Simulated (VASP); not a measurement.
# Sb in VASP: single point with PBE+D3(BJ)

Aim: the single point of Sb with PBE+D3(BJ).

All numbers are computed with VASP 6.6.1; they aren't measurements. Logs are shortened: lines on timing, memory, paths and dates and some standing lists are left out, and cuts for length are marked.

## Step 1: The cell of the first run

The cell holds a slab with vacuum, 2 atoms: a = 4.096 Å, b = 4.096 Å, c = 26.870 Å, α = 90.00°, β = 90.00°, γ = 120.00°.

## Step 2: Single point, PBE+D3(BJ)

The input, INCAR:

```
SYSTEM = Sb
ALGO = Normal
DIPOL = 0.5 0.5 0.317
EDIFF = 1E-6
ENCUT = 400
GGA = PE
GGA_COMPAT = .FALSE.
IDIPOL = 3
ISIF = 2
ISMEAR = 0
IVDW = 12
LASPH = .TRUE.
LCHARG = .TRUE.
LDIPOL = .TRUE.
LELF = .TRUE.
LREAL = .FALSE.
LVACPOTAV = .TRUE.
LVHAR = .TRUE.
LWAVE = .FALSE.
NBANDS = 22
NELM = 120
NELMDL = -8
PREC = Accurate
SIGMA = 0.04
```

The input, KPOINTS:

```
k-points
0
G
  12 12 1
  0 0 0
```

The input, POSCAR:

```
Sb
1.0
    4.0960309279      0.0000000000      0.0000000000
   -2.0480154639      3.5472668382      0.0000000000
    0.0000000000      0.0000000000     26.8700000000
Sb
2
Direct
    0.3333333333      0.6666666667      0.2867814611
    0.6666666667      0.3333333333      0.3478301642
```

Potentials or basis: VASP PAW PBE potentials, release 64 (Sb_d_GW).

Command:

```
> cat potpaw_PBE.64/Sb_d_GW/POTCAR > POTCAR
> mpirun -np 1 vasp_std > vasp.out
```

OUTCAR:

```text
SYSTEM = Sb
   EDIFF = 1E-6
   ENCUT = 400
   GGA = PE
   ISIF = 2
   ISMEAR = 0
   IVDW = 12
   LASPH = .TRUE.
   LREAL = .FALSE.
   NELM = 120
   NELMDL = -8
   PREC = Accurate
 IVDW          = 12

 ion  position               nearest neighbor table
   1  0.333  0.667  0.287-   2 2.88   2 2.88   2 2.88
   2  0.667  0.333  0.348-   1 2.88   1 2.88   1 2.88

  LATTYP: Found a hexagonal cell.
 ALAT       =     4.0960309279
 C/A-ratio  =     6.5600090607

  Lattice vectors:

 A1 = (   4.0960309279,   0.0000000000,   0.0000000000)
 A2 = (  -2.0480154639,   3.5472668382,   0.0000000000)
 A3 = (   0.0000000000,   0.0000000000,  26.8700000000)

Analysis of symmetry for initial positions (statically):
=====================================================================
 Subroutine PRICEL returns:
 Original cell was already a primitive cell.

 Routine SETGRP: Setting up the symmetry group for a
 hexagonal supercell.

 Subroutine GETGRP returns: Found 12 space group operations
 (whereof  6 operations were pure point group operations)
 out of a pool of 24 trial point group operations.

The static configuration has the point symmetry C_3v.
 The point group associated with its full space group is D_3d.

Analysis of symmetry for dynamics (positions and initial velocities):
=====================================================================
 Subroutine PRICEL returns:
 Original cell was already a primitive cell.

 Routine SETGRP: Setting up the symmetry group for a
 hexagonal supercell.

 Subroutine GETGRP returns: Found 12 space group operations
 (whereof  6 operations were pure point group operations)
 out of a pool of 24 trial point group operations.

The dynamic configuration has the point symmetry C_3v.
 The point group associated with its full space group is D_3d.

 Subroutine INISYM returns: Found 12 space group operations
 (whereof  6 operations are pure point group operations),
 and found     1 'primitive' translations

----------------------------------------------------------------------------------------

                                     Primitive cell

  volume of cell :     390.4134

  direct lattice vectors                    reciprocal lattice vectors
     4.096030928  0.000000000  0.000000000     0.244138782  0.140953591  0.000000000
    -2.048015464  3.547266838  0.000000000     0.000000000  0.281907183  0.000000000
     0.000000000  0.000000000 26.870000000     0.000000000  0.000000000  0.037216226

  length of vectors
     4.096030928  4.096030928 26.870000000     0.281907183  0.281907183  0.037216226

  position of ions in fractional coordinates (direct lattice)
     0.333333333  0.666666667  0.286781461
     0.666666667  0.333333333  0.347830164

  ion indices of the primitive-cell ions
   primitive index   ion index
                 1           1
                 2           2

----------------------------------------------------------------------------------------

 KPOINTS: k-points

Automatic generation of k-mesh.
 Grid dimensions read from file:
 generate k-points for:   12   12    1

 Generating k-lattice:

  Cartesian coordinates                     Fractional coordinates (reciprocal lattice)
     0.020344898  0.011746133  0.000000000     0.083333333 -0.000000000  0.000000000
     0.000000000  0.023492265  0.000000000     0.000000000  0.083333333  0.000000000
     0.000000000  0.000000000  0.037216226     0.000000000  0.000000000  1.000000000

  Length of vectors
     0.023492265  0.023492265  0.037216226

  Shift w.r.t. Gamma in fractional coordinates (k-lattice)
     0.000000000  0.000000000  0.000000000

 Subroutine IBZKPT returns following result:
 ===========================================

 Found     19 irreducible k-points:

 Following reciprocal coordinates:
            Coordinates               Weight
  0.000000  0.000000  0.000000      1.000000
  0.083333  0.000000  0.000000      6.000000
  0.166667  0.000000  0.000000      6.000000
  0.250000  0.000000  0.000000      6.000000
  0.333333  0.000000  0.000000      6.000000
  0.416667  0.000000  0.000000      6.000000
[... 11 lines left out ...]
  0.333333  0.250000  0.000000     12.000000
  0.333333  0.333333  0.000000      2.000000
   k-points           NKPTS =     19   k-points in BZ     NKDIM =     19   number of bands    NBANDS=     22
   number of dos      NEDOS =    301   number of ions     NIONS =      2
   total plane-waves  NPLWV = 141120
   dimension x,y,z NGX =    28 NGY =   28 NGZ =  180
   dimension x,y,z NGXF=    56 NGYF=   56 NGZF=  360
   ions per type =               2
   NGX,Y,Z   is equivalent  to a cutoff of  11.36, 11.36, 11.14 a.u.
   NGXF,Y,Z  is equivalent  to a cutoff of  22.73, 22.73, 22.27 a.u.
 SYSTEM =  Sb
   PREC   = accura    normal or accurate (medium, high low for compatibility)
   ISTART =      0    job   : 0-new  1-cont  2-samecut
   ICHARG =      2    charge: 1-file 2-atom 10-const
   ISPIN  =      1    spin polarized calculation?
   LNONCOLLINEAR =      F non collinear calculations
   LSORBIT =      F    spin-orbit coupling
   LASPH  =      T    aspherical Exc in radial PAW
   ENCUT  =  400.0 eV  29.40 Ry    5.42 a.u.   6.68  6.68 43.82*2*pi/ulx,y,z
   NELM   =    120;   NELMIN=  2; NELMDL= -8     # of ELM steps
   EDIFF  = 0.1E-05   stopping-criterion for ELM
   LREAL  =      F    real-space projection
   EDIFFG = 0.1E-04   stopping-criterion for IOM
   NSW    =      0    number of steps for IOM
   IBRION =     -1    ionic relax: 0-MD 1-quasi-New 2-CG
   NFREE  =      0    steps in history (QN), initial steepest desc. (CG)
   ISIF   =      2    stress and relaxation
   ISYM   =      2    0-nonsym 1-usesym 2-fastsym
   POTIM  = 0.5000    time-step for ionic-motion
   TEBEG  =    0.0;   TEEND  =   0.0 temperature during run
   PSTRESS=    0.0 pullay stress
   NELECT =      30.0000    total number of electrons
   NUPDOWN=      -1.0000    fix difference up-down
   EMIN   =  10.00;   EMAX   =-10.00  energy-range for DOS
   EFERMI =   0.00;   METHOD = LEGACY
   ISMEAR =     0;   SIGMA  =   0.04  broadening in eV -4-tet -1-fermi 0-gaus
   EFERMI_NEDOS =   21; number of points for ismear=-14 and -15
   IALGO  =     38    algorithm
   IMIX   =      4    mixing-type and parameters
     AMIX     =   0.40;   BMIX     =  1.00
     AMIX_MAG =   1.60;   BMIX_MAG =  1.00
  volume/ion in A,a.u.               =     195.21      1317.32
  Fermi-wavevector in a.u.,A,eV,Ry     =   0.695996  1.315243  6.590812  0.484411
  Thomas-Fermi vector in A             =   1.778924
   LORBIT       =      0    0 simple, 1 ext, 2 COOP (PROOUT), +10 PAW based schemes
   GGA     = PE    functional components
   LHFCALC =     F    Hartree Fock is set to
   AEXX    =    0.0000 exact exchange contribution
   IVDW    =    12    specifies the selected vdW correction
   LEPSILON=     F    determine dielectric tensor
   LRPA    =     F    only Hartree local field effects (RPA)
 non-spin polarized calculation
 Gauss-broadening in eV      SIGMA  =   0.04
  energy-cutoff  :      400.00
  volume of cell :      390.41
 maximum number of plane-waves:      7145
 NGX is ok and might be reduce to    28

 dipolmoment           0.000000      0.000000     -0.000002 electrons x Angstroem

 number of electron      29.9999982 magnetization

 dipolmoment           0.000000      0.000000      0.000002 electrons x Angstroem

 Free energy of the ion-electron system (eV)
  ---------------------------------------------------
  ext. energy  EPLUGINS =         0.00000000
  ---------------------------------------------------
  free energy    TOTEN  =        -8.15149753 eV

  energy without entropy =       -8.15149753  energy(sigma->0) =       -8.15149753

 E-fermi :  -3.0977     XC(G=0):  -2.0749

 val. band max:       -3.3151707173   @ k =   0.0000   0.0000   0.0000
 cond. band min:      -2.0601840550   @ k =   0.3333   0.0000   0.0000
 fundamental gap:      1.2549866623
 Fermi energy:        -3.0977493815

 k-point     1 :       0.0000    0.0000    0.0000
  band No.  band energies     occupation
      1     -31.9147      2.00000
      2     -31.9147      2.00000
      3     -31.8411      2.00000
      4     -31.8411      2.00000
      5     -31.7950      2.00000
      6     -31.7314      2.00000
[... 14 lines left out ...]
     21       1.6297      0.00000
     22       1.9290      0.00000

 k-point     2 :       0.0833    0.0000    0.0000
  band No.  band energies     occupation
      1     -31.9142      2.00000
      2     -31.9111      2.00000
      3     -31.8406      2.00000
      4     -31.8388      2.00000
      5     -31.7940      2.00000
      6     -31.7330      2.00000
[... 14 lines left out ...]
     21       1.7126      0.00000
     22       2.0142      0.00000

 k-point     3 :       0.1667    0.0000    0.0000
  band No.  band energies     occupation
      1     -31.9129      2.00000
      2     -31.9006      2.00000
      3     -31.8392      2.00000
      4     -31.8322      2.00000
      5     -31.7908      2.00000
      6     -31.7377      2.00000
[... 14 lines left out ...]
     21       1.9514      0.00000
     22       2.2570      0.00000

 k-point     4 :       0.2500    0.0000    0.0000
  band No.  band energies     occupation
      1     -31.9109      2.00000
      2     -31.8846      2.00000
      3     -31.8370      2.00000
      4     -31.8220      2.00000
      5     -31.7853      2.00000
      6     -31.7452      2.00000
[... 14 lines left out ...]
     21       2.3405      0.00000
     22       2.6298      0.00000

 k-point     5 :       0.3333    0.0000    0.0000
  band No.  band energies     occupation
      1     -31.9089      2.00000
      2     -31.8668      2.00000
      3     -31.8323      2.00000
      4     -31.8093      2.00000
      5     -31.7784      2.00000
      6     -31.7552      2.00000
[... 14 lines left out ...]
     21       2.7913      0.00000
     22       3.1486      0.00000

 k-point     6 :       0.4167    0.0000    0.0000
  band No.  band energies     occupation
      1     -31.9074      2.00000
      2     -31.8550      2.00000
      3     -31.8203      2.00000
      4     -31.7953      2.00000
      5     -31.7737      2.00000
      6     -31.7673      2.00000
[... 14 lines left out ...]
     21       3.3683      0.00000
     22       3.7082      0.00000

 k-point     7 :       0.5000    0.0000    0.0000
  band No.  band energies     occupation
      1     -31.9068      2.00000
      2     -31.8520      2.00000
      3     -31.8094      2.00000
      4     -31.7814      2.00000
      5     -31.7805      2.00000
      6     -31.7760      2.00000
[... 199 lines left out ...]
      6     -31.7658      2.00000
[... 14 lines left out ...]
     21       3.5788      0.00000
     22       3.9497      0.00000

 k-point    16 :       0.4167    0.1667    0.0000
  band No.  band energies     occupation
      1     -31.9070      2.00000
      2     -31.8399      2.00000
      3     -31.8046      2.00000
      4     -31.7938      2.00000
      5     -31.7869      2.00000
      6     -31.7666      2.00000
[... 14 lines left out ...]
     21       3.9449      0.00000
     22       4.1010      0.00000

 k-point    17 :       0.2500    0.2500    0.0000
  band No.  band energies     occupation
      1     -31.9077      2.00000
      2     -31.8376      2.00000
      3     -31.8237      2.00000
      4     -31.8018      2.00000
      5     -31.7776      2.00000
      6     -31.7646      2.00000
[... 14 lines left out ...]
     21       3.4715      0.00000
     22       3.5399      0.00000

 k-point    18 :       0.3333    0.2500    0.0000
  band No.  band energies     occupation
      1     -31.9071      2.00000
      2     -31.8273      2.00000
      3     -31.8120      2.00000
      4     -31.7945      2.00000
      5     -31.7890      2.00000
      6     -31.7620      2.00000
[... 14 lines left out ...]
     21       3.7512      0.00000
     22       4.1882      0.00000

 k-point    19 :       0.3333    0.3333    0.0000
  band No.  band energies     occupation
      1     -31.9070      2.00000
      2     -31.8109      2.00000
      3     -31.8109      2.00000
      4     -31.8097      2.00000
      5     -31.7754      2.00000
      6     -31.7754      2.00000
[... 14 lines left out ...]
     21       4.0188      0.00000
     22       4.5567      0.00000

------------------------ aborting loop because EDIFF is reached ----------------------------------------

 Edisp (eV)   -0.46669

 E8    (eV) :    -0.2323

  FORCE on cell =-STRESS in cart. coord.  units (eV):
  Direction    XX          YY          ZZ          XY          YZ          ZX
  --------------------------------------------------------------------------------------
  -------------------------------------------------------------------------------------
  Total      -0.37350    -0.37350    -0.12450    -0.00000    -0.00000    -0.00000
  in kB      -1.53276    -1.53276    -0.51092    -0.00000    -0.00000    -0.00000
  external pressure =       -1.19 kB  Pullay stress =        0.00 kB

 VOLUME and BASIS-vectors are now :
 -----------------------------------------------------------------------------
  energy-cutoff  :      400.00
  volume of cell :      390.41
      direct lattice vectors                 reciprocal lattice vectors
     4.096030928  0.000000000  0.000000000     0.244138782  0.140953591  0.000000000
    -2.048015464  3.547266838  0.000000000     0.000000000  0.281907183  0.000000000
     0.000000000  0.000000000 26.870000000     0.000000000  0.000000000  0.037216226

 POSITION                                       TOTAL-FORCE (eV/Angst)
 -----------------------------------------------------------------------------------
     -0.00000      2.36484      7.70582         0.000000     -0.000000     -0.000244
      2.04802      1.18242      9.34620        -0.000000      0.000000      0.000244
 -----------------------------------------------------------------------------------
    total drift:                                0.000000      0.000000      0.000140

  FREE ENERGIE OF THE ION-ELECTRON SYSTEM (eV)
  ---------------------------------------------------
  free  energy   TOTEN  =        -8.6181920552 eV

  energy  without entropy=       -8.6181920552  energy(sigma->0) =       -8.61819206

 vacuum level on the upper side and lower side of the slab         1.467         1.467
```

Run time: 93 s. Hardware: 1 thread of AMD EPYC 9R45 (Zen 5), shared host; peak memory 0.39 GiB.

Results:

```yaml
Free_energy: -8.6182 eV
Band_gap_on_the_k_mesh: 1.25 eV (least direct gap 1.63 eV)
Dispersion_energy_per_atom: -0.233 eV
```

Levels at points of the mesh, in eV from the valence-band top:
```csv
k point,band 11,band 12,band 13,band 14,band 15,band 16,band 17,band 18,band 19,band 20
"(0.00, 0.00, 0.00)",-11.36,-6.38,-0.68,0.00,0.00,1.63,2.79,2.79,4.25,4.50
"(0.50, 0.00, 0.00)",-9.41,-7.82,-3.02,-1.58,-1.53,1.63,2.40,3.54,5.05,6.80
```

Caveat: spin-orbit coupling is left out, which moves the levels of the heavy elements.
